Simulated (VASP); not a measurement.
# Mn (Pm-3m) in VASP: notebook

The runs below take Mn through relaxation of cell and atoms, single point, with revPBE.

All numbers are computed with VASP 6.6.1; they aren't measurements. Logs are shortened: lines on timing, memory, paths and dates and some standing lists are left out, and cuts for length are marked.

**1. The cell of the first run**

The structure is cubic, space group Pm-3m (No. 221). Conventional cell: a = 2.332 Å, b = 2.332 Å, c = 2.332 Å, α = 90.00°, β = 90.00°, γ = 90.00°. Within 3.1 Å of Mn (site symmetry m-3m) lie 6 Mn at 2.33 Å.

**2. Relaxation of cell and atoms, revPBE**

The input, INCAR:

```
SYSTEM = Mn
  PREC = Accurate
  ENCUT = 600
  EDIFF = 1E-6
  ISMEAR = -1
  SIGMA = 0.1
  LREAL = .False.
  LASPH = .True.
  NELM = 60
  ALGO = Normal
  ISIF = 3
  LWAVE = .False.
  LCHARG = .False.
  GGA = RE
  IBRION = 2
  NSW = 80
  EDIFFG = -0.01
```

The input, KPOINTS:

```
Automatic mesh
0
Gamma
  13 13 13
  0 0 0
```

The input, POSCAR:

```
Mn
1.0
    2.3324620846      0.0000000000      0.0000000000
    0.0000000000      2.3324620846      0.0000000000
    0.0000000000      0.0000000000      2.3324620846
Mn
1
Direct
    0.0000000000      0.0000000000      0.0000000000
```

Potentials or basis: VASP PAW PBE potentials, release 64 (Mn_pv).

Launch:

```bash
> cat potpaw_PBE.64/Mn_pv/POTCAR > POTCAR
> mpirun -np 1 vasp_std > vasp.out
```

OUTCAR:

```text
SYSTEM = Mn
   PREC = Accurate
   ENCUT = 600
   EDIFF = 1E-6
   ISMEAR = -1
   LREAL = .False.
   LASPH = .True.
   NELM = 60
   ISIF = 3
   GGA = RE
   IBRION = 2
   NSW = 80
   EDIFFG = -0.01

 ion  position               nearest neighbor table
   1  0.000  0.000  0.000-

  LATTYP: Found a simple cubic cell.
 ALAT       =     2.3324620846

  Lattice vectors:

 A1 = (   2.3324620846,   0.0000000000,   0.0000000000)
 A2 = (   0.0000000000,   2.3324620846,   0.0000000000)
 A3 = (   0.0000000000,   0.0000000000,   2.3324620846)

Analysis of symmetry for initial positions (statically):
=====================================================================
 Subroutine PRICEL returns:
 Original cell was already a primitive cell.

 Routine SETGRP: Setting up the symmetry group for a
 simple cubic supercell.

 Subroutine GETGRP returns: Found 48 space group operations
 (whereof 48 operations were pure point group operations)
 out of a pool of 48 trial point group operations.

The static configuration has the point symmetry O_h .

Analysis of symmetry for dynamics (positions and initial velocities):
=====================================================================
 Subroutine PRICEL returns:
 Original cell was already a primitive cell.

 Routine SETGRP: Setting up the symmetry group for a
 simple cubic supercell.

 Subroutine GETGRP returns: Found 48 space group operations
 (whereof 48 operations were pure point group operations)
 out of a pool of 48 trial point group operations.

The dynamic configuration has the point symmetry O_h .

 Subroutine INISYM returns: Found 48 space group operations
 (whereof 48 operations are pure point group operations),
 and found     1 'primitive' translations

----------------------------------------------------------------------------------------

                                     Primitive cell

  volume of cell :      12.6895

  direct lattice vectors                    reciprocal lattice vectors
     2.332462085  0.000000000  0.000000000     0.428731514  0.000000000  0.000000000
     0.000000000  2.332462085  0.000000000     0.000000000  0.428731514  0.000000000
     0.000000000  0.000000000  2.332462085     0.000000000  0.000000000  0.428731514

  length of vectors
     2.332462085  2.332462085  2.332462085     0.428731514  0.428731514  0.428731514

  position of ions in fractional coordinates (direct lattice)
     0.000000000  0.000000000  0.000000000

  ion indices of the primitive-cell ions
   primitive index   ion index
                 1           1

----------------------------------------------------------------------------------------

 KPOINTS: Automatic mesh

Automatic generation of k-mesh.
 Grid dimensions read from file:
 generate k-points for:   13   13   13

 Generating k-lattice:

  Cartesian coordinates                     Fractional coordinates (reciprocal lattice)
     0.032979347  0.000000000  0.000000000     0.076923077  0.000000000  0.000000000
     0.000000000  0.032979347  0.000000000     0.000000000  0.076923077  0.000000000
     0.000000000  0.000000000  0.032979347     0.000000000  0.000000000  0.076923077

  Length of vectors
     0.032979347  0.032979347  0.032979347

  Shift w.r.t. Gamma in fractional coordinates (k-lattice)
     0.000000000  0.000000000  0.000000000

 Subroutine IBZKPT returns following result:
 ===========================================

 Found     84 irreducible k-points:

 Following reciprocal coordinates:
            Coordinates               Weight
  0.000000  0.000000  0.000000      1.000000
  0.076923  0.000000  0.000000      6.000000
  0.153846  0.000000  0.000000      6.000000
  0.230769  0.000000  0.000000      6.000000
  0.307692  0.000000  0.000000      6.000000
  0.384615  0.000000  0.000000      6.000000
[... 16 lines left out ...]
  0.307692  0.307692  0.000000     12.000000
  0.384615  0.307692  0.000000     24.000000
 [... further k-points ...]
   k-points           NKPTS =     84   k-points in BZ     NKDIM =     84   number of bands    NBANDS=     10
   number of dos      NEDOS =    301   number of ions     NIONS =      1
   total plane-waves  NPLWV =   8000
   dimension x,y,z NGX =    20 NGY =   20 NGZ =   20
   dimension x,y,z NGXF=    40 NGYF=   40 NGZF=   40
   ions per type =               1
   NGX,Y,Z   is equivalent  to a cutoff of  14.25, 14.25, 14.25 a.u.
   NGXF,Y,Z  is equivalent  to a cutoff of  28.51, 28.51, 28.51 a.u.
 SYSTEM =  Mn
   PREC   = accura    normal or accurate (medium, high low for compatibility)
   ISTART =      0    job   : 0-new  1-cont  2-samecut
   ICHARG =      2    charge: 1-file 2-atom 10-const
   ISPIN  =      1    spin polarized calculation?
   LNONCOLLINEAR =      F non collinear calculations
   LSORBIT =      F    spin-orbit coupling
   LASPH  =      T    aspherical Exc in radial PAW
   ENCUT  =  600.0 eV  44.10 Ry    6.64 a.u.   4.66  4.66  4.66*2*pi/ulx,y,z
   NELM   =     60;   NELMIN=  2; NELMDL= -5     # of ELM steps
   EDIFF  = 0.1E-05   stopping-criterion for ELM
   LREAL  =      F    real-space projection
   EDIFFG = -.1E-01   stopping-criterion for IOM
   NSW    =     80    number of steps for IOM
   IBRION =      2    ionic relax: 0-MD 1-quasi-New 2-CG
   NFREE  =      1    steps in history (QN), initial steepest desc. (CG)
   ISIF   =      3    stress and relaxation
   ISYM   =      2    0-nonsym 1-usesym 2-fastsym
   POTIM  = 0.5000    time-step for ionic-motion
   TEBEG  =    0.0;   TEEND  =   0.0 temperature during run
   PSTRESS=    0.0 pullay stress
   NELECT =      13.0000    total number of electrons
   NUPDOWN=      -1.0000    fix difference up-down
   EMIN   =  10.00;   EMAX   =-10.00  energy-range for DOS
   EFERMI =   0.00;   METHOD = LEGACY
   ISMEAR =    -1;   SIGMA  =   0.10  broadening in eV -4-tet -1-fermi 0-gaus
   EFERMI_NEDOS =   21; number of points for ismear=-14 and -15
   IALGO  =     38    algorithm
   IMIX   =      4    mixing-type and parameters
     AMIX     =   0.40;   BMIX     =  1.00
     AMIX_MAG =   1.60;   BMIX_MAG =  1.00
  volume/ion in A,a.u.               =      12.69        85.63
  Fermi-wavevector in a.u.,A,eV,Ry     =   1.650345  3.118699 37.057344  2.723638
  Thomas-Fermi vector in A             =   2.739310
   LORBIT       =      0    0 simple, 1 ext, 2 COOP (PROOUT), +10 PAW based schemes
   GGA     = RE    functional components
   LHFCALC =     F    Hartree Fock is set to
   AEXX    =    0.0000 exact exchange contribution
   IVDW    =     0    specifies the selected vdW correction
   LEPSILON=     F    determine dielectric tensor
   LRPA    =     F    only Hartree local field effects (RPA)
 conjugate gradient relaxation of ions
 non-spin polarized calculation
  energy-cutoff  :      600.00
  volume of cell :       12.69
 maximum number of plane-waves:       449
 NGX is ok and might be reduce to    20
   NGX =  9   NGY =  9   NGZ =  9

--------------------------------------- Ionic step        1  -------------------------------------------

 number of electron      13.0000013 magnetization

 Free energy of the ion-electron system (eV)
  ---------------------------------------------------
  ext. energy  EPLUGINS =         0.00000000
  ---------------------------------------------------
  free energy    TOTEN  =        -7.64987274 eV

  energy without entropy =       -7.58357270  energy(sigma->0) =       -7.61672272

------------------------ aborting loop because EDIFF is reached ----------------------------------------

  FORCE on cell =-STRESS in cart. coord.  units (eV):
  Direction    XX          YY          ZZ          XY          YZ          ZX
  --------------------------------------------------------------------------------------
  -------------------------------------------------------------------------------------
  Total       -0.6384189     -0.6384189     -0.6384189      0.0000000     -0.0000000      0.0000000
  in kB      -80.6069548    -80.6069548    -80.6069548      0.0000000     -0.0000000      0.0000000
  external PRESSURE =     -80.6069548 kB  Pullay stress =       0.0000000 kB

 VOLUME and BASIS-vectors are now :
 -----------------------------------------------------------------------------
  energy-cutoff  :      600.00
  volume of cell :       12.69
      direct lattice vectors                 reciprocal lattice vectors
     2.332462085  0.000000000  0.000000000     0.428731514  0.000000000  0.000000000
     0.000000000  2.332462085  0.000000000     0.000000000  0.428731514  0.000000000
     0.000000000  0.000000000  2.332462085     0.000000000  0.000000000  0.428731514
[... 36 lines left out ...]
 POSITION                                       TOTAL-FORCE (eV/Angst)
 -----------------------------------------------------------------------------------
      0.00000      0.00000      0.00000        -0.000000     -0.000000      0.000000
 -----------------------------------------------------------------------------------
    total drift:                                0.000000      0.000000      0.000000

  FREE ENERGIE OF THE ION-ELECTRON SYSTEM (eV)
  ---------------------------------------------------
  free  energy   TOTEN  =        -7.6452039482 eV

  energy  without entropy=       -7.5866166212  energy(sigma->0) =       -7.61591028

--------------------------------------- Ionic step        3  -------------------------------------------

 number of electron      12.9999984 magnetization

 Free energy of the ion-electron system (eV)
  ---------------------------------------------------
  ext. energy  EPLUGINS =         0.00000000
  ---------------------------------------------------
  free energy    TOTEN  =        -7.66437178 eV

  energy without entropy =       -7.60185225  energy(sigma->0) =       -7.63311201

 E-fermi :   9.2926     XC(G=0): -13.0862

 val. band max:        9.2652036761   @ k =   0.3846   0.3846   0.0769
 cond. band min:       9.2961998842   @ k =   0.3846   0.3077   0.0000
 fundamental gap:      0.0309962082
 Fermi energy:         9.2926381949

 k-point     1 :       0.0000    0.0000    0.0000
  band No.  band energies     occupation
      1     -38.4824      2.00000
      2     -38.4824      2.00000
      3     -38.4824      2.00000
      4       1.3829      2.00000
      5       5.7174      2.00000
      6       5.7174      2.00000
      7      10.9069      0.00000
      8      10.9069      0.00000
      9      10.9069      0.00000
     10      29.4286      0.00000

 k-point     2 :       0.0769    0.0000    0.0000
  band No.  band energies     occupation
      1     -38.5307      2.00000
      2     -38.4783      2.00000
      3     -38.4783      2.00000
      4       1.5732      2.00000
      5       5.7551      2.00000
      6       5.8422      2.00000
      7      10.7924      0.00000
      8      10.7924      0.00000
      9      10.9158      0.00000
     10      27.5967      0.00000
[... 274 lines left out ...]
 k-point    24 :       0.3846    0.3077    0.0000
  band No.  band energies     occupation
      1     -39.1261      2.00000
      2     -38.9527      2.00000
      3     -38.3732      2.00000
      4       5.2862      2.00000
      5       6.6632      2.00000
      6       9.2962      0.98219
      7       9.5792      0.10772
      8       9.9544      0.00267
      9      11.3642      0.00000
     10      17.9191      0.00000

 [... further k-points ...]
[... 5 lines left out ...]
  --------------------------------------------------------------------------------------
  -------------------------------------------------------------------------------------
  Total       -0.0003795     -0.0003795     -0.0003795      0.0000000      0.0000000     -0.0000000
  in kB       -0.0500855     -0.0500855     -0.0500855      0.0000000      0.0000000     -0.0000000
  external PRESSURE =      -0.0500855 kB  Pullay stress =       0.0000000 kB

 VOLUME and BASIS-vectors are now :
 -----------------------------------------------------------------------------
  energy-cutoff  :      600.00
  volume of cell :       12.14
      direct lattice vectors                 reciprocal lattice vectors
     2.298230016 -0.000000000  0.000000000     0.435117457  0.000000000  0.000000000
     0.000000000  2.298230016  0.000000000     0.000000000  0.435117457  0.000000000
    -0.000000000 -0.000000000  2.298230016    -0.000000000  0.000000000  0.435117457

 POSITION                                       TOTAL-FORCE (eV/Angst)
 -----------------------------------------------------------------------------------
      0.00000      0.00000      0.00000        -0.000000     -0.000000      0.000000
 -----------------------------------------------------------------------------------
    total drift:                                0.000000      0.000000     -0.000000

  FREE ENERGIE OF THE ION-ELECTRON SYSTEM (eV)
  ---------------------------------------------------
  free  energy   TOTEN  =        -7.6643717780 eV

  energy  without entropy=       -7.6018522466  energy(sigma->0) =       -7.63311201

 reached required accuracy - stopping structural energy minimisation
```

Run time: 14 s. Hardware: 1 thread of Intel Xeon Platinum 8488C (Sapphire Rapids), shared host; peak memory 0.13 GiB.

What came out:

```
Free energy                            : -7.6644 eV
Relaxed volume                         : 12.14 Å³/atom
Relaxed cell                           : a = 2.298 Å, b = 2.298 Å, c = 2.298 Å, α = 90.00°, β = 90.00°, γ = 90.00°
Space group after relaxing (to 0.05 Å) : Pm-3m (No. 221)
Energy gained by relaxing              : 14.5 meV/atom
Ionic steps                            : 3
Pressure after relaxing                : 0.0 GPa
```

The path:
```csv
step,energy change (eV),largest force (eV/Å),pressure (GPa),volume (Å³)
1,0.0000,0.0000,-8.06,12.69
2,0.0047,0.0000,11.18,11.55
3,-0.0145,0.0000,-0.01,12.14
```

Final structure:
```
Mn
1.0
     2.29823    0.00000    0.00000
     0.00000    2.29823    0.00000
     0.00000    0.00000    2.29823
Mn
1
Direct
  0.00000 0.00000 0.00000
```

Levels at points of the mesh, in eV from the Fermi level:
| k point | band 4 | band 5 | band 6 | band 7 | band 8 | band 9 |
| --- | --- | --- | --- | --- | --- | --- |
| (0.00, 0.00, 0.00) | -7.91 | -3.58 | -3.58 | 1.61 | 1.61 | 1.61 |

Caveat: the PAW data sets were made with another functional, which shifts forces and pressure a little; the run has no spin polarisation. Spin polarisation is off, so any magnetic state and its effect on volume and gap are missing.

(Continued in part 2 of 2.)
